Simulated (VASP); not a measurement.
The system is GdN.

```
Gd N
1.0
     4.96235    2.48117    2.48117
     2.48117    4.96235    2.48117
     2.48117    2.48117    4.96235
Gd N
2 2
Direct
  0.00000 0.00000 0.00000
  0.50000 0.50000 0.50000
  0.25000 0.25000 0.25000
  0.75000 0.75000 0.75000
```

Base run:

```yaml
Program: VASP 6.6.1
Functional: PBE
Potentials_or_basis: VASP PAW PBE potentials, release 64 (Gd, N)
Cutoff: 600 eV
k_mesh: 6 × 6 × 6
Occupations: fermi-dirac, width 0.017 eV
Spin: collinear spin, ferromagnetic start
Starting_moments: "[7.0, 7.0, 0.0, 0.0] μB"
Hubbard_terms: Gd f U = 6.65 eV
```

Its results: band gap on the k mesh zero (filled and empty bands overlap); pressure 4.3 GPa; net moment 14.00 μB per cell; site moments Gd +6.87; N -0.11 μB.

Q: The run is repeated on the same cell with these changes: spin from collinear spin, ferromagnetic start to collinear spin, antiferromagnetic start; moments at the start from [7.0, 7.0, 0.0, 0.0] to [7.0, -7.0, 0.0, 0.0]. What comes out?

A: Band gap on the k mesh 0.02 eV; pressure 4.4 GPa; net moment 0.00 μB per cell; site moments Gd +6.87, -6.87; N +0.00 μB.

Caveats: the cell stands under pressure; spin-orbit coupling is left out, which moves the levels of the heavy elements; the antiferromagnetic order is the one typed at the start, and another may lie lower (at least some runs).

A k mesh can miss the band edges.

Run times: of two timed runs behind this (PBE+U single point; inputs of 4 atoms), the shorter took 36 min of wall time and the longer 42 min, on one MPI rank of virtual AMD Turin. Launch command: `mpirun -np 1 vasp_std > vasp.out`. The hosts were shared with other jobs.
